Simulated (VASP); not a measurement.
# Hf3ZrSe8 in VASP: notebook

Hf3ZrSe8 is run at these levels: PBE; tasks: single point.

All numbers are computed with VASP 6.6.1; they aren't measurements. Logs are shortened: lines on timing, memory, paths and dates and some standing lists are left out, and cuts for length are marked.

## (1) The cell of the first run

The structure is monoclinic, space group P2/m (No. 10). The conventional cell has a = 6.545 Å, b = 7.559 Å, c = 7.012 Å, α = 90.00°, β = 90.04°, γ = 90.00°. Zr (site symmetry 2/m) has 6 Se at 2.71 Å within 3.6 Å. Within 3.5 Å of Hf (site symmetry 2) lie 6 Se at 2.69 Å. Within 3.5 Å of Hf (site symmetry 2/m) lie 6 Se at 2.69 Å. Se (site symmetry 1) has 2 Hf at 2.69 Å and 1 Zr at 2.71 Å within 3.5 Å. Se (site symmetry m) has 3 Hf at 2.69 Å within 3.5 Å. Within 3.5 Å of Se (site symmetry m) lie 2 Hf at 2.69 Å and 1 Zr at 2.71 Å.

## (2) Single point, PBE

Contents of INCAR:

```
  ALGO = Normal
  EDIFF = 1E-6
  ENCUT = 500
  GGA = PE
  GGA_COMPAT = F
  ISIF = 2
  ISMEAR = 0
  LASPH = T
  LCHARG = F
  LREAL = F
  LWAVE = F
  NBANDS = 57
  NELM = 120
  PREC = Accurate
  SIGMA = 0.1
```

Contents of KPOINTS:

```
k-points
0
Gamma
  2 2 2
```

Contents of POSCAR:

```
Hf3ZrSe8
1.0
   -6.5454274497      0.0000000000      0.0018638298
    0.0026807871      0.0000000000     -7.0117031786
    0.0000000000     -7.5589533509      0.0000000000
Zr Hf Se
1 3 8
Direct
    0.5000000000      0.0000000000      0.0000000000
    1.0000000000      0.0000000000      0.2501687510
    0.5000000000      0.0000000000      0.5000000000
    1.0000000000      0.0000000000      0.7498312490
    0.3320851123      0.7747955704      0.2516618096
    0.8328725744      0.7754267932      0.5000000000
    0.3320851123      0.7747955704      0.7483381904
    0.8356907983      0.7747932997      0.0000000000
    0.1643092017      0.2252067003      0.0000000000
    0.6679148877      0.2252044296      0.2516618096
    0.1671274256      0.2245732068      0.5000000000
    0.6679148877      0.2252044296      0.7483381904
```

Potentials or basis: VASP PAW PBE potentials, release 64 (Zr_sv, Hf_pv, Se).

The run is started by

```console
$ cat potpaw_PBE.64/Zr_sv/POTCAR potpaw_PBE.64/Hf_pv/POTCAR potpaw_PBE.64/Se/POTCAR > POTCAR
$ mpirun -np 1 vasp_std > vasp.out
```

OUTCAR:

```text
EDIFF = 1E-6
   ENCUT = 500
   GGA = PE
   ISIF = 2
   ISMEAR = 0
   LASPH = T
   LREAL = F
   NELM = 120
   PREC = Accurate

 ion  position               nearest neighbor table
   1  0.500  0.000  0.000-   5 2.71   7 2.71  10 2.71  12 2.71   8 2.71   9 2.71   3 3.78   3 3.78
                             4 3.78   2 3.78   2 3.78   4 3.78
   2  0.000  0.000  0.250-   5 2.69  10 2.69   9 2.69   8 2.69   6 2.69  11 2.69   4 3.78   3 3.78
                             3 3.78   1 3.78   1 3.78   4 3.78
   3  0.500  0.000  0.500-   5 2.69   7 2.69  10 2.69  12 2.69  11 2.69   6 2.69   2 3.78   4 3.78
                             2 3.78   4 3.78   1 3.78   1 3.78
   4  0.000  0.000  0.750-   7 2.69  12 2.69   9 2.69   8 2.69  11 2.69   6 2.69   2 3.78   3 3.78
                             3 3.78   1 3.78   1 3.78   2 3.78
   5  0.332  0.775  0.252-   2 2.69   3 2.69   1 2.71
   6  0.833  0.775  0.500-   3 2.69   2 2.69   4 2.69
   7  0.332  0.775  0.748-   4 2.69   3 2.69   1 2.71
   8  0.836  0.775  0.000-   2 2.69   4 2.69   1 2.71
   9  0.164  0.225  0.000-   2 2.69   4 2.69   1 2.71
  10  0.668  0.225  0.252-   2 2.69   3 2.69   1 2.71
  11  0.167  0.225  0.500-   3 2.69   2 2.69   4 2.69
  12  0.668  0.225  0.748-   4 2.69   3 2.69   1 2.71

  LATTYP: Found a simple monoclinic cell.
 ALAT       =     6.5454277151
 B/A-ratio  =     1.1548448291
 C/A-ratio  =     1.0712368995
 COS(beta)  =    -0.0006670833

  Lattice vectors:

 A1 = (  -6.5454274497,   0.0000000000,   0.0018638298)
 A2 = (   0.0000000000,   7.5589533509,   0.0000000000)
 A3 = (   0.0026807871,   0.0000000000,  -7.0117031786)

Analysis of symmetry for initial positions (statically):
=====================================================================
 Subroutine PRICEL returns:
 Original cell was already a primitive cell.

 Routine SETGRP: Setting up the symmetry group for a
 simple monoclinic supercell.

 Subroutine GETGRP returns: Found  4 space group operations
 (whereof  4 operations were pure point group operations)
 out of a pool of  4 trial point group operations.

The static configuration has the point symmetry C_2h.

Analysis of symmetry for dynamics (positions and initial velocities):
=====================================================================
 Subroutine PRICEL returns:
 Original cell was already a primitive cell.

 Routine SETGRP: Setting up the symmetry group for a
 simple monoclinic supercell.

 Subroutine GETGRP returns: Found  4 space group operations
 (whereof  4 operations were pure point group operations)
 out of a pool of  4 trial point group operations.

The dynamic configuration has the point symmetry C_2h.

 Subroutine INISYM returns: Found  4 space group operations
 (whereof  4 operations are pure point group operations),
 and found     1 'primitive' translations

----------------------------------------------------------------------------------------

                                     Primitive cell

  volume of cell :     346.9151

  direct lattice vectors                    reciprocal lattice vectors
    -6.545427450  0.000000000  0.001863830    -0.152778427  0.000000000 -0.000058412
     0.002680787  0.000000000 -7.011703179    -0.000040611  0.000000000 -0.142618717
     0.000000000 -7.558953351  0.000000000     0.000000000 -0.132293448  0.000000000

  length of vectors
     6.545427715  7.011703691  7.558953351     0.152778438  0.142618722  0.132293448

  position of ions in fractional coordinates (direct lattice)
     0.500000000  0.000000000  0.000000000
     0.000000000  0.000000000  0.250168751
     0.500000000  0.000000000  0.500000000
     0.000000000  0.000000000  0.749831249
     0.332085112  0.774795570  0.251661810
     0.832872574  0.775426793  0.500000000
     0.332085112  0.774795570  0.748338190
     0.835690798  0.774793300  0.000000000
     0.164309202  0.225206700  0.000000000
     0.667914888  0.225204430  0.251661810
     0.167127426  0.224573207  0.500000000
     0.667914888  0.225204430  0.748338190

  ion indices of the primitive-cell ions
   primitive index   ion index
                 1           1
                 2           2
                 3           3
                 4           4
                 5           5
                 6           6
                 7           7
                 8           8
                 9           9
                10          10
                11          11
                12          12

----------------------------------------------------------------------------------------

 KPOINTS: k-points

Automatic generation of k-mesh.
 Grid dimensions read from file:
 generate k-points for:    2    2    2

 Generating k-lattice:

  Cartesian coordinates                     Fractional coordinates (reciprocal lattice)
    -0.076389213  0.000000000 -0.000029206     0.500000000  0.000000000  0.000000000
    -0.000020306  0.000000000 -0.071309358     0.000000000  0.500000000  0.000000000
     0.000000000 -0.066146724  0.000000000     0.000000000  0.000000000  0.500000000

  Length of vectors
     0.076389219  0.071309361  0.066146724

  Shift w.r.t. Gamma in fractional coordinates (k-lattice)
     0.000000000  0.000000000  0.000000000

 Subroutine IBZKPT returns following result:
 ===========================================

 Found      8 irreducible k-points:

 Following reciprocal coordinates:
            Coordinates               Weight
  0.000000  0.000000  0.000000      1.000000
  0.500000  0.000000  0.000000      1.000000
  0.000000  0.500000  0.000000      1.000000
  0.500000  0.500000  0.000000      1.000000
  0.000000  0.000000  0.500000      1.000000
  0.500000  0.000000  0.500000      1.000000
  0.000000  0.500000  0.500000      1.000000
  0.500000  0.500000  0.500000      1.000000
   k-points           NKPTS =      8   k-points in BZ     NKDIM =      8   number of bands    NBANDS=     57
   number of dos      NEDOS =    301   number of ions     NIONS =     12
   total plane-waves  NPLWV = 145152
   dimension x,y,z NGX =    48 NGY =   54 NGZ =   56
   dimension x,y,z NGXF=    96 NGYF=  108 NGZF=  112
   ions per type =               1   3   8
   NGX,Y,Z   is equivalent  to a cutoff of  12.19, 12.80, 12.32 a.u.
   NGXF,Y,Z  is equivalent  to a cutoff of  24.38, 25.61, 24.63 a.u.
 SYSTEM =  unknown system
   PREC   = accura    normal or accurate (medium, high low for compatibility)
   ISTART =      0    job   : 0-new  1-cont  2-samecut
   ICHARG =      2    charge: 1-file 2-atom 10-const
   ISPIN  =      1    spin polarized calculation?
   LNONCOLLINEAR =      F non collinear calculations
   LSORBIT =      F    spin-orbit coupling
   LASPH  =      T    aspherical Exc in radial PAW
   ENCUT  =  500.0 eV  36.75 Ry    6.06 a.u.  11.93 12.78 13.78*2*pi/ulx,y,z
   NELM   =    120;   NELMIN=  2; NELMDL= -5     # of ELM steps
   EDIFF  = 0.1E-05   stopping-criterion for ELM
   LREAL  =      F    real-space projection
[... 7 lines left out ...]
   TEBEG  =    0.0;   TEEND  =   0.0 temperature during run
   PSTRESS=    0.0 pullay stress
   NELECT =      90.0000    total number of electrons
   NUPDOWN=      -1.0000    fix difference up-down
   EMIN   =  10.00;   EMAX   =-10.00  energy-range for DOS
   EFERMI =   0.00;   METHOD = LEGACY
   ISMEAR =     0;   SIGMA  =   0.10  broadening in eV -4-tet -1-fermi 0-gaus
   EFERMI_NEDOS =   21; number of points for ismear=-14 and -15
   IALGO  =     38    algorithm
   IMIX   =      4    mixing-type and parameters
     AMIX     =   0.40;   BMIX     =  1.00
     AMIX_MAG =   1.60;   BMIX_MAG =  1.00
  volume/ion in A,a.u.               =      28.91       195.09
  Fermi-wavevector in a.u.,A,eV,Ry     =   1.044114  1.973089 14.832720  1.090174
  Thomas-Fermi vector in A             =   2.178853
   LORBIT       =      0    0 simple, 1 ext, 2 COOP (PROOUT), +10 PAW based schemes
   GGA     = PE    functional components
   LHFCALC =     F    Hartree Fock is set to
   AEXX    =    0.0000 exact exchange contribution
   IVDW    =     0    specifies the selected vdW correction
   LEPSILON=     F    determine dielectric tensor
   LRPA    =     F    only Hartree local field effects (RPA)
 non-spin polarized calculation
 Gauss-broadening in eV      SIGMA  =   0.10
  energy-cutoff  :      500.00
  volume of cell :      346.92
 maximum number of plane-waves:      8836
 NGX is ok and might be reduce to    48
   NGX = 23   NGY = 25   NGZ = 27

 number of electron      90.0000010 magnetization

 Free energy of the ion-electron system (eV)
  ---------------------------------------------------
  ext. energy  EPLUGINS =         0.00000000
  ---------------------------------------------------
  free energy    TOTEN  =       -82.28753473 eV

  energy without entropy =      -82.28741195  energy(sigma->0) =      -82.28747334

 E-fermi :   2.5126     XC(G=0):  -8.7380

 val. band max:        2.2763520490   @ k =   0.0000   0.0000   0.0000
 cond. band min:       2.7451932677   @ k =   0.5000   0.5000   0.0000
 fundamental gap:      0.4688412186
 Fermi energy:         2.5125652923

 k-point     1 :       0.0000    0.0000    0.0000
  band No.  band energies     occupation
      1     -47.3214      2.00000
      2     -29.1093      2.00000
      3     -29.0944      2.00000
      4     -29.0663      2.00000
      5     -29.0634      2.00000
      6     -29.0502      2.00000
[... 49 lines left out ...]
     56       5.4641      0.00000
     57       5.5051      0.00000

 k-point     2 :       0.5000    0.0000    0.0000
  band No.  band energies     occupation
      1     -47.3214      2.00000
      2     -29.1102      2.00000
      3     -29.0833      2.00000
      4     -29.0778      2.00000
      5     -29.0533      2.00000
      6     -29.0528      2.00000
[... 354 lines left out ...]
      1     -47.3214      2.00000
      2     -29.0864      2.00000
      3     -29.0855      2.00000
      4     -29.0707      2.00000
      5     -29.0562      2.00000
      6     -29.0536      2.00000
[... 49 lines left out ...]
     56       5.5778      0.00000
     57       5.5888      0.00000

------------------------ aborting loop because EDIFF is reached ----------------------------------------

  FORCE on cell =-STRESS in cart. coord.  units (eV):
  Direction    XX          YY          ZZ          XY          YZ          ZX
  --------------------------------------------------------------------------------------
  -------------------------------------------------------------------------------------
  Total       -0.3781563      1.5630382     -0.4649114      0.0000000      0.0000000     -0.1651546
  in kB       -1.7464604      7.2186670     -2.1471266      0.0000000      0.0000000     -0.7627428
  external PRESSURE =       1.1083600 kB  Pullay stress =       0.0000000 kB

 VOLUME and BASIS-vectors are now :
 -----------------------------------------------------------------------------
  energy-cutoff  :      500.00
  volume of cell :      346.92
      direct lattice vectors                 reciprocal lattice vectors
    -6.545427450  0.000000000  0.001863830    -0.152778427  0.000000000 -0.000058412
     0.002680787  0.000000000 -7.011703179    -0.000040611  0.000000000 -0.142618717
     0.000000000 -7.558953351  0.000000000     0.000000000 -0.132293448  0.000000000

 POSITION                                       TOTAL-FORCE (eV/Angst)
 -----------------------------------------------------------------------------------
     -3.27271      0.00000      0.00093         0.000000      0.000000      0.000000
      0.00000     -1.89101      0.00000         0.000000     -0.006290      0.000000
     -3.27271     -3.77948      0.00093         0.000000      0.000000      0.000000
      0.00000     -5.66794      0.00000         0.000000      0.006290      0.000000
     -2.17156     -1.90230     -5.43202        -0.001936     -0.022183     -0.043022
     -5.44943     -3.77948     -5.43551        -0.006713      0.000000     -0.056149
     -2.17156     -5.65665     -5.43202        -0.001936      0.022183     -0.043022
     -5.46788      0.00000     -5.43106        -0.036855     -0.000000     -0.039305
     -1.07487      0.00000     -1.57878         0.036855      0.000000      0.039305
     -4.37118     -1.90230     -1.57782         0.001936     -0.022183      0.043022
     -1.09332     -3.77948     -1.57433         0.006713      0.000000      0.056149
     -4.37118     -5.65665     -1.57782         0.001936      0.022183      0.043022
 -----------------------------------------------------------------------------------
    total drift:                               -0.000000     -0.000000     -0.000000

  FREE ENERGIE OF THE ION-ELECTRON SYSTEM (eV)
  ---------------------------------------------------
  free  energy   TOTEN  =       -82.2875347311 eV

  energy  without entropy=      -82.2874119493  energy(sigma->0) =      -82.28747334
```

It took 4.1 min on 1 thread of AMD EPYC 7R13, shared host; peak memory 0.41 GiB.

What came out:

```
Free energy            : -82.2875 eV
Pressure               : 0.1 GPa
Largest force          : 0.057 eV/Å
Band gap on the k mesh : 0.47 eV, indirect (least direct gap 0.51 eV)
```

Forces on the atoms (eV/Å):
```
Zr   0.000  0.000  0.000
Hf   0.000 -0.006  0.000
Hf   0.000  0.000  0.000
Hf   0.000  0.006  0.000
Se  -0.002 -0.022 -0.043
Se  -0.007  0.000 -0.056
Se  -0.002  0.022 -0.043
Se  -0.037  0.000 -0.039
Se   0.037  0.000  0.039
Se   0.002 -0.022  0.043
Se   0.007  0.000  0.056
Se   0.002  0.022  0.043
```

Stress tensor (GPa, compression positive):
```
-0.17  0.00 -0.08
 0.00  0.72  0.00
-0.08  0.00 -0.21
```

Levels at points of the mesh, in eV from the valence-band top:
| k point | band 43 | band 44 | band 45 | band 46 | band 47 | band 48 |
| --- | --- | --- | --- | --- | --- | --- |
| (0.00, 0.00, 0.00) | -0.61 | 0.00 | 0.00 | 0.59 | 1.32 | 1.32 |
| (0.50, 0.00, 0.00) | -0.98 | -0.72 | -0.70 | 0.58 | 0.61 | 0.88 |
| (0.00, 0.50, 0.00) | -1.11 | -0.04 | -0.03 | 0.48 | 1.31 | 1.31 |
| (0.50, 0.50, 0.00) | -1.01 | -0.97 | -0.97 | 0.47 | 0.49 | 0.85 |
| (0.00, 0.00, 0.50) | -1.21 | -0.52 | -0.50 | 1.34 | 1.56 | 1.76 |
| (0.50, 0.00, 0.50) | -1.06 | -1.05 | -1.01 | 1.19 | 1.27 | 1.43 |
| (0.00, 0.50, 0.50) | -1.24 | -0.93 | -0.89 | 1.44 | 1.66 | 1.67 |
| (0.50, 0.50, 0.50) | -1.15 | -1.15 | -1.08 | 1.13 | 1.26 | 1.39 |

Caveat: the k points lie up to 0.48 Å⁻¹ apart; spin-orbit coupling is left out, which moves the levels of the heavy elements; this functional lacks dispersion, which binds the layers, so the pressure and a relaxed spacing across them are unreliable.

## (3) Single point, PBE

This run uses another cell than the first one, of 29.53 Å³/atom, 1.021 times its volume.

Contents of INCAR:

```
SYSTEM = Hf3ZrSe8
  PREC = Accurate
  ENCUT = 500
  EDIFF = 1E-6
  ISMEAR = 0
  SIGMA = 0.1
  LREAL = .False.
  LASPH = .True.
  NELM = 120
  ALGO = Normal
  ISIF = 2
  LWAVE = .False.
  LCHARG = .False.
  GGA = PE
  NBANDS = 57
  GGA_COMPAT = .False.
```

Contents of KPOINTS:

```
Automatic mesh
0
Gamma
  2 2 2
  0 0 0
```

Contents of POSCAR:

```
Hf3ZrSe8
1.0
   -6.5358885389      0.0003761547      0.0586655303
    0.0628698223     -0.0171367931     -7.1236489138
    0.0010321866     -7.6113243201     -0.0185508033
Zr Hf Se
1 3 8
Direct
    0.4996040039     -0.0004424721     -0.0084003627
    0.9999014968     -0.0003530629      0.2545531742
    0.4998324156      0.0005992611      0.4925458866
    0.9998171763      0.0001217176      0.7539044633
    0.3289445729      0.7787484088      0.2556191688
    0.8292282077      0.7795203442      0.5004458243
    0.3282423867      0.7783240425      0.7516112966
    0.8322539247      0.7789057816      0.0001292750
    0.1682402122      0.2208558490     -0.0018359727
    0.6714349130      0.2212859556      0.2530452719
    0.1706224218      0.2207580283      0.4982072847
    0.6718782683      0.2216761464      0.7501746901
```

Potentials or basis: VASP PAW PBE potentials, release 64 (Zr_sv, Hf_pv, Se).

The run is started by

```console
$ cat potpaw_PBE.64/Zr_sv/POTCAR potpaw_PBE.64/Hf_pv/POTCAR potpaw_PBE.64/Se/POTCAR > POTCAR
$ mpirun -np 1 vasp_std > vasp.out
```

It took 4.4 min on 1 thread of AMD EPYC 7R13, shared host; peak memory 0.4 GiB.

It converged, with:

| Property | Result |
| --- | --- |
| Free energy | -82.3003 eV |
| Pressure | -0.1 GPa |
| Largest force | 0.049 eV/Å |
| Band gap on the k mesh | 0.50 eV, indirect (least direct gap 0.62 eV) |

Forces on the atoms (eV/Å):
```
Zr  -0.005 -0.009 -0.002
Hf   0.009  0.012 -0.008
Hf  -0.008 -0.002 -0.001
Hf  -0.001  0.008  0.003
Se   0.020 -0.018 -0.024
Se   0.001  0.003 -0.047
Se   0.020  0.019 -0.022
Se  -0.032  0.000 -0.027
Se   0.037 -0.004  0.025
Se  -0.022 -0.029  0.033
Se   0.000 -0.002  0.049
Se  -0.018  0.023  0.021
```

Levels at points of the mesh, in eV from the valence-band top:
| k point | band 43 | band 44 | band 45 | band 46 | band 47 | band 48 |
| --- | --- | --- | --- | --- | --- | --- |
| (0.00, 0.00, 0.00) | -0.66 | -0.10 | 0.00 | 0.69 | 1.31 | 1.37 |
| (0.50, 0.00, 0.00) | -1.04 | -0.69 | -0.67 | 0.60 | 0.65 | 0.96 |
| (0.00, 0.50, 0.00) | -1.18 | -0.14 | -0.02 | 0.60 | 1.30 | 1.37 |
| (0.50, 0.50, 0.00) | -1.04 | -0.97 | -0.94 | 0.50 | 0.54 | 0.92 |
| (0.00, 0.00, 0.50) | -1.19 | -0.54 | -0.52 | 1.37 | 1.58 | 1.77 |
| (0.50, 0.00, 0.50) | -1.04 | -1.03 | -0.99 | 1.20 | 1.29 | 1.43 |
| (0.00, 0.50, 0.50) | -1.22 | -0.89 | -0.86 | 1.45 | 1.65 | 1.71 |
| (0.50, 0.50, 0.50) | -1.13 | -1.13 | -1.07 | 1.15 | 1.28 | 1.40 |

Caveat: the k points lie up to 0.48 Å⁻¹ apart; spin-orbit coupling is left out, which moves the levels of the heavy elements.
